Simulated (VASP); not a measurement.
Set up this calculation in VASP 6.6.1, as the native input.

```yaml
Task: relaxation of cell and atoms
Functional: LDA
Potentials_or_basis: VASP PAW LDA potentials, release 64 (Ti_sv)
Cutoff: 500 eV
k_mesh: 18 × 18 × 18
Occupations: fermi-dirac, width 0.1 eV
Spin: no spin polarisation
Dipole_correction: no
Further_INCAR_settings: ALGO = Normal; EDIFF = 1e-07; IBRION = 2; EDIFFG = -0.005; NSW = 100; ISIF = 3
```

The structure of Ti lies in POSCAR:

```
Ti
1.0
   -1.5838836970      1.5838836970      1.5838836970
    1.5838836970     -1.5838836970      1.5838836970
    1.5838836970      1.5838836970     -1.5838836970
Ti
1
Direct
    0.0000000000      0.0000000000      0.0000000000
```

This isn't the form of Ti at room conditions, which is hcp.

One way to write it, as run:

INCAR

```
  PREC = Accurate
  ENCUT = 500
  EDIFF = 1E-7
  ISMEAR = -1
  SIGMA = 0.1
  LREAL = F
  LASPH = T
  NELM = 120
  ALGO = Normal
  ISIF = 3
  LWAVE = F
  LCHARG = F
  IBRION = 2
  NSW = 100
  EDIFFG = -0.005
  GGA_COMPAT = F
  NELMIN = 4
```

KPOINTS

```
Automatic mesh
0
Gamma
  18 18 18
```

Potentials or basis: VASP PAW LDA potentials, release 64 (Ti_sv).

Run with:

```sh
$ cat potpaw_LDA.64/Ti_sv/POTCAR > POTCAR
$ mpirun -np 1 vasp_std > vasp.out
```

Results of the run:

```json
{
  "Relaxed volume": "15.88 Å³/atom",
  "Relaxed cell": "a = 2.743 Å, b = 2.743 Å, c = 2.743 Å, α = 109.47°, β = 109.47°, γ = 109.47°",
  "Space group after relaxing (to 0.1 Å)": "Im-3m (No. 229)",
  "Energy gained by relaxing": "0.0 meV/atom",
  "Ionic steps": "2",
  "Pressure after relaxing": "0.0 GPa",
  "Band gap on the k mesh": "zero (bands 6 and 7 overlap by 1.63 eV)"
}
```

Run time: 60 s on 1 thread of Intel Xeon 8481C, with other jobs on the host, peak memory 0.14 GiB.
